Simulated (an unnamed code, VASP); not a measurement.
Mg in VASP and in the unnamed code

```
Mg
1.0
     3.20927    0.00000    0.00000
    -1.60464    2.77931    0.00000
     0.00000    0.00000    5.36664
Mg
2
Direct
  0.33333 0.66667 0.25000
  0.66667 0.33333 0.75000
```

Change from the starting cell: zz strain of +3 %, PAW files.

Alike in both runs: task electric field gradients; functional PBEsol; k mesh 12 × 12 × 7; occupations fermi-dirac, width 0.08 eV; no spin polarisation.

```csv
,VASP,unnamed code
version,VASP 6.6.1,unnamed code
potentials or method,"VASP PAW PBE potentials, release 64 (Mg)","PAW with the unnamed code's default frozen-core files, scalar-relativistic"
plane-wave cutoff (eV),520,420
valence electrons in the cell,4,20
```

The unnamed code gave:

```
pressure (GPa)                                                : -2.0
traceless stress, the component that is largest in VASP (GPa) : -1.32
size of Vzz on the site where it differs most (V/Å²)          : 2.2
```

Estimate VASP's values.

pressure (GPa): -2.0; traceless stress, the component that is largest in VASP (GPa): -1.33; size of Vzz on the site where it differs most (V/Å²): 2.4.

VASP's potentials were made for PBE, not for PBEsol. VASP's potentials hold 4 valence electrons a cell and the unnamed code's 20, so a difference there can come from the potentials and not from the codes.

How long it took:

|  | VASP | unnamed code |
| --- | --- | --- |
| wall time | not given | 2.2 s |
| run on | 1 core | 1 thread |
| processor | Intel Xeon 8259CL | Arm Neoverse V2 |
| launch command | `mpirun -np 1 vasp_std > vasp.out` | `dft run input.yaml --threads 1 --pin off --max-ram 3072MiB --backend cpu --events-out ev --progress --plain --runs-dir out` |

Each run was timed once on a host shared with other jobs, which can slow it. A run may also have computed things that aren't shown. The unnamed code was a development build. These times show the scale of the cost.
